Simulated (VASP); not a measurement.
# WSeS in VASP: single point with PBEsol+D4

Aim: the single point of WSeS with PBEsol+D4.

Program: VASP 6.6.1. These are calculated values, not measurements. Logs are shortened: lines on timing, memory, paths and dates and some standing lists are left out, and cuts for length are marked.

### Step 1. The cell of the first run

The cell holds a slab with vacuum, 3 atoms: a = 3.220 Å, b = 3.220 Å, c = 24.760 Å, α = 90.00°, β = 90.00°, γ = 120.00°.

### Step 2. Single point, PBEsol+D4

INCAR reads:

```
PREC = Accurate
ENCUT = 400
EDIFF = 1E-6
ISMEAR = 0
SIGMA = 0.04
LREAL = False
LASPH = True
NELM = 120
ALGO = Normal
ISIF = 2
LWAVE = False
LCHARG = True
LDIPOL = True
IDIPOL = 3
DIPOL = 0.5 0.5 0.626
GGA = PS
IVDW = 13
LELF = True
LVHAR = True
LVACPOTAV = True
NBANDS = 20
GGA_COMPAT = False
NELMDL = -8
```

KPOINTS reads:

```
regular mesh
0
Gamma
  12 12 1
```

POSCAR reads:

```
WSeS
1.0
    3.2196941281      0.0000000000      0.0000000000
   -1.6098470640      2.7883369073      0.0000000000
    0.0000000000      0.0000000000     24.7600000000
S W Se
1 1 1
Direct
    0.3333333333      0.6666666667      0.5618303814
    0.6666666667      0.3333333333      0.6234909664
    0.3333333333      0.6666666667      0.6920825032
```

Potentials or basis: VASP PAW PBE potentials, release 64 (S, W_sv, Se).

On the command line:

```console
> cat potpaw_PBE.64/S/POTCAR potpaw_PBE.64/W_sv/POTCAR potpaw_PBE.64/Se/POTCAR > POTCAR
> mpirun -np 1 vasp_std > vasp.out
```

OUTCAR:

```text
PREC = Accurate
   ENCUT = 400
   EDIFF = 1E-6
   ISMEAR = 0
   LREAL = False
   LASPH = True
   NELM = 120
   ISIF = 2
   GGA = PS
   IVDW = 13
   NELMDL = -8

 ion  position               nearest neighbor table
   1  0.333  0.667  0.562-   2 2.41   2 2.41   2 2.41
   2  0.667  0.333  0.623-   1 2.41   1 2.41   1 2.41   3 2.52   3 2.52   3 2.52
   3  0.333  0.667  0.692-   2 2.52   2 2.52   2 2.52

  LATTYP: Found a hexagonal cell.
 ALAT       =     3.2196941281
 C/A-ratio  =     7.6901714930

  Lattice vectors:

 A1 = (   3.2196941281,   0.0000000000,   0.0000000000)
 A2 = (  -1.6098470640,   2.7883369073,   0.0000000000)
 A3 = (   0.0000000000,   0.0000000000,  24.7600000000)

Analysis of symmetry for initial positions (statically):
=====================================================================
 Subroutine PRICEL returns:
 Original cell was already a primitive cell.

 Routine SETGRP: Setting up the symmetry group for a
 hexagonal supercell.

 Subroutine GETGRP returns: Found  6 space group operations
 (whereof  6 operations were pure point group operations)
 out of a pool of 24 trial point group operations.

The static configuration has the point symmetry C_3v.

Analysis of symmetry for dynamics (positions and initial velocities):
=====================================================================
 Subroutine PRICEL returns:
 Original cell was already a primitive cell.

 Routine SETGRP: Setting up the symmetry group for a
 hexagonal supercell.

 Subroutine GETGRP returns: Found  6 space group operations
 (whereof  6 operations were pure point group operations)
 out of a pool of 24 trial point group operations.

The dynamic configuration has the point symmetry C_3v.

 Subroutine INISYM returns: Found  6 space group operations
 (whereof  6 operations are pure point group operations),
 and found     1 'primitive' translations

----------------------------------------------------------------------------------------

                                     Primitive cell

  volume of cell :     222.2852

  direct lattice vectors                    reciprocal lattice vectors
     3.219694128  0.000000000  0.000000000     0.310588509  0.179318360  0.000000000
    -1.609847064  2.788336907  0.000000000     0.000000000  0.358636719  0.000000000
     0.000000000  0.000000000 24.760000000     0.000000000  0.000000000  0.040387722

  length of vectors
     3.219694128  3.219694128 24.760000000     0.358636719  0.358636719  0.040387722

  position of ions in fractional coordinates (direct lattice)
     0.333333333  0.666666667  0.561830381
     0.666666667  0.333333333  0.623490966
     0.333333333  0.666666667  0.692082503

  ion indices of the primitive-cell ions
   primitive index   ion index
                 1           1
                 2           2
                 3           3

----------------------------------------------------------------------------------------

 KPOINTS: regular mesh

Automatic generation of k-mesh.
 Grid dimensions read from file:
 generate k-points for:   12   12    1

 Generating k-lattice:

  Cartesian coordinates                     Fractional coordinates (reciprocal lattice)
     0.025882376  0.014943197  0.000000000     0.083333333  0.000000000  0.000000000
     0.000000000  0.029886393  0.000000000     0.000000000  0.083333333  0.000000000
     0.000000000  0.000000000  0.040387722     0.000000000  0.000000000  1.000000000

  Length of vectors
     0.029886393  0.029886393  0.040387722

  Shift w.r.t. Gamma in fractional coordinates (k-lattice)
     0.000000000  0.000000000  0.000000000

 Subroutine IBZKPT returns following result:
 ===========================================

 Found     19 irreducible k-points:

 Following reciprocal coordinates:
            Coordinates               Weight
  0.000000  0.000000  0.000000      1.000000
  0.083333 -0.000000  0.000000      6.000000
  0.166667 -0.000000  0.000000      6.000000
  0.250000 -0.000000  0.000000      6.000000
  0.333333 -0.000000  0.000000      6.000000
  0.416667 -0.000000  0.000000      6.000000
[... 11 lines left out ...]
  0.333333  0.250000  0.000000     12.000000
  0.333333  0.333333  0.000000      2.000000
   k-points           NKPTS =     19   k-points in BZ     NKDIM =     19   number of bands    NBANDS=     20
   number of dos      NEDOS =    301   number of ions     NIONS =      3
   total plane-waves  NPLWV =  93312
   dimension x,y,z NGX =    24 NGY =   24 NGZ =  162
   dimension x,y,z NGXF=    48 NGYF=   48 NGZF=  324
   ions per type =               1   1   1
   NGX,Y,Z   is equivalent  to a cutoff of  12.39, 12.39, 10.88 a.u.
   NGXF,Y,Z  is equivalent  to a cutoff of  24.78, 24.78, 21.75 a.u.
 SYSTEM =  unknown system
   PREC   = accura    normal or accurate (medium, high low for compatibility)
   ISTART =      0    job   : 0-new  1-cont  2-samecut
   ICHARG =      2    charge: 1-file 2-atom 10-const
   ISPIN  =      1    spin polarized calculation?
   LNONCOLLINEAR =      F non collinear calculations
   LSORBIT =      F    spin-orbit coupling
   LASPH  =      T    aspherical Exc in radial PAW
   ENCUT  =  400.0 eV  29.40 Ry    5.42 a.u.   5.25  5.25 40.38*2*pi/ulx,y,z
   NELM   =    120;   NELMIN=  2; NELMDL= -8     # of ELM steps
   EDIFF  = 0.1E-05   stopping-criterion for ELM
   LREAL  =      F    real-space projection
[... 7 lines left out ...]
   TEBEG  =    0.0;   TEEND  =   0.0 temperature during run
   PSTRESS=    0.0 pullay stress
   NELECT =      26.0000    total number of electrons
   NUPDOWN=      -1.0000    fix difference up-down
   EMIN   =  10.00;   EMAX   =-10.00  energy-range for DOS
   EFERMI =   0.00;   METHOD = LEGACY
   ISMEAR =     0;   SIGMA  =   0.04  broadening in eV -4-tet -1-fermi 0-gaus
   EFERMI_NEDOS =   21; number of points for ismear=-14 and -15
   IALGO  =     38    algorithm
   IMIX   =      4    mixing-type and parameters
     AMIX     =   0.40;   BMIX     =  1.00
     AMIX_MAG =   1.60;   BMIX_MAG =  1.00
  volume/ion in A,a.u.               =      74.10       500.02
  Fermi-wavevector in a.u.,A,eV,Ry     =   0.800625  1.512962  8.721338  0.641000
  Thomas-Fermi vector in A             =   1.907956
   LORBIT       =      0    0 simple, 1 ext, 2 COOP (PROOUT), +10 PAW based schemes
   GGA     = PS    functional components
   LHFCALC =     F    Hartree Fock is set to
   AEXX    =    0.0000 exact exchange contribution
   IVDW    =    13    specifies the selected vdW correction
   LEPSILON=     F    determine dielectric tensor
   LRPA    =     F    only Hartree local field effects (RPA)
 non-spin polarized calculation
 Gauss-broadening in eV      SIGMA  =   0.04
  energy-cutoff  :      400.00
  volume of cell :      222.29
 maximum number of plane-waves:      4061
 NGX is ok and might be reduce to    24
   NGX = 11   NGY = 11   NGZ = 81

 dipolmoment           0.000000      0.000000      0.000020 electrons x Angstroem

 number of electron      26.0000006 magnetization

 dipolmoment           0.000000      0.000000     -0.033410 electrons x Angstroem

 Free energy of the ion-electron system (eV)
  ---------------------------------------------------
  ext. energy  EPLUGINS =         0.00000000
  ---------------------------------------------------
  free energy    TOTEN  =       -24.21146147 eV

  energy without entropy =      -24.21146147  energy(sigma->0) =      -24.21146147

 E-fermi :  -2.1663     XC(G=0):  -3.2063

 val. band max:       -2.4728454678   @ k =   0.3333   0.3333   0.0000
 cond. band min:      -0.7032242831   @ k =   0.3333   0.3333   0.0000
 fundamental gap:      1.7696211847
 Fermi energy:        -2.1662907876

 k-point     1 :       0.0000    0.0000    0.0000
  band No.  band energies     occupation
      1     -76.3757      2.00000
      2     -40.6407      2.00000
      3     -40.4804      2.00000
      4     -40.4804      2.00000
      5     -17.3628      2.00000
      6     -15.7777      2.00000
[... 12 lines left out ...]
     19       2.7733      0.00000
     20       3.0165      0.00000

 k-point     2 :       0.0833   -0.0000    0.0000
  band No.  band energies     occupation
      1     -76.3747      2.00000
      2     -40.6370      2.00000
      3     -40.5008      2.00000
      4     -40.4852      2.00000
      5     -17.2501      2.00000
      6     -15.7279      2.00000
[... 12 lines left out ...]
     19       3.0611      0.00000
     20       3.1564      0.00000

 k-point     3 :       0.1667   -0.0000    0.0000
  band No.  band energies     occupation
      1     -76.3721      2.00000
      2     -40.6267      2.00000
      3     -40.5561      2.00000
      4     -40.4981      2.00000
      5     -16.9274      2.00000
      6     -15.5864      2.00000
[... 12 lines left out ...]
     19       3.5272      0.00000
     20       3.5786      0.00000

 k-point     4 :       0.2500   -0.0000    0.0000
  band No.  band energies     occupation
      1     -76.3685      2.00000
      2     -40.6308      2.00000
      3     -40.6125      2.00000
      4     -40.5157      2.00000
      5     -16.4429      2.00000
      6     -15.3778      2.00000
[... 12 lines left out ...]
     19       4.0874      0.00000
     20       4.2247      0.00000

 k-point     5 :       0.3333   -0.0000    0.0000
  band No.  band energies     occupation
      1     -76.3649      2.00000
      2     -40.7045      2.00000
      3     -40.5984      2.00000
      4     -40.5333      2.00000
      5     -15.8863      2.00000
      6     -15.1471      2.00000
[... 12 lines left out ...]
     19       4.3850      0.00000
     20       4.7882      0.00000
[... 238 lines left out ...]
      6     -14.7999      2.00000
[... 12 lines left out ...]
     19       5.8519      0.00000
     20       6.3705      0.00000

 k-point    17 :       0.2500    0.2500    0.0000
  band No.  band energies     occupation
      1     -76.3614      2.00000
      2     -40.7227      2.00000
      3     -40.6070      2.00000
      4     -40.5842      2.00000
      5     -15.2521      2.00000
      6     -14.8675      2.00000
[... 12 lines left out ...]
     19       5.3567      0.00000
     20       5.7053      0.00000

 k-point    18 :       0.3333    0.2500    0.0000
  band No.  band energies     occupation
      1     -76.3601      2.00000
      2     -40.7263      2.00000
      3     -40.6368      2.00000
      4     -40.5790      2.00000
      5     -14.9894      2.00000
      6     -14.7491      2.00000
[... 12 lines left out ...]
     19       5.0429      0.00000
     20       6.4052      0.00000

 k-point    19 :       0.3333    0.3333    0.0000
  band No.  band energies     occupation
      1     -76.3596      2.00000
      2     -40.7031      2.00000
      3     -40.6724      2.00000
      4     -40.5771      2.00000
      5     -14.8957      2.00000
      6     -14.6995      2.00000
[... 12 lines left out ...]
     19       4.3893      0.00000
     20       6.7023      0.00000

------------------------ aborting loop because EDIFF is reached ----------------------------------------

  DFT-D4 for vdW energy calculation

  Edisp (eV):   -0.54565

  FORCE on cell =-STRESS in cart. coord.  units (eV):
  Direction    XX          YY          ZZ          XY          YZ          ZX
  --------------------------------------------------------------------------------------
  -------------------------------------------------------------------------------------
  Total      -0.78879    -0.78879     0.13094    -0.00000     0.00000     0.00000
  in kB      -5.68538    -5.68538     0.94376    -0.00000     0.00000     0.00000
  external pressure =       -3.48 kB  Pullay stress =        0.00 kB

 VOLUME and BASIS-vectors are now :
 -----------------------------------------------------------------------------
  energy-cutoff  :      400.00
  volume of cell :      222.29
      direct lattice vectors                 reciprocal lattice vectors
     3.219694128  0.000000000  0.000000000     0.310588509  0.179318360  0.000000000
    -1.609847064  2.788336907  0.000000000     0.000000000  0.358636719  0.000000000
     0.000000000  0.000000000 24.760000000     0.000000000  0.000000000  0.040387722

 POSITION                                       TOTAL-FORCE (eV/Angst)
 -----------------------------------------------------------------------------------
     -0.00000      1.85889     13.91092        -0.000000     -0.000000     -0.018750
      1.60985      0.92945     15.43764         0.000000      0.000000     -0.053186
     -0.00000      1.85889     17.13596        -0.000000      0.000000      0.071936
 -----------------------------------------------------------------------------------
    total drift:                                0.000000      0.000000      0.000210

  FREE ENERGIE OF THE ION-ELECTRON SYSTEM (eV)
  ---------------------------------------------------
  free  energy   TOTEN  =       -24.7571136635 eV

  energy  without entropy=      -24.7571136635  energy(sigma->0) =      -24.75711366

 vacuum level on the upper side and lower side of the slab         2.658         3.331
```

Run time: 2.1 min. Hardware: 1 thread of Intel Xeon 8481C, shared host; peak memory 0.32 GiB.

Results:

| Quantity | Value |
| --- | --- |
| Free energy | -24.7571 eV |
| Largest force | 0.072 eV/Å |
| Band gap on the k mesh | 1.77 eV |
| Dispersion energy per atom | -0.182 eV |

Forces on the atoms (eV/Å):
```
S    0.000  0.000 -0.019
W    0.000  0.000 -0.053
Se   0.000  0.000  0.072
```

Caveat: the PAW data sets were made with another functional, which shifts forces and pressure a little; spin-orbit coupling is left out, which moves the levels of the heavy elements.
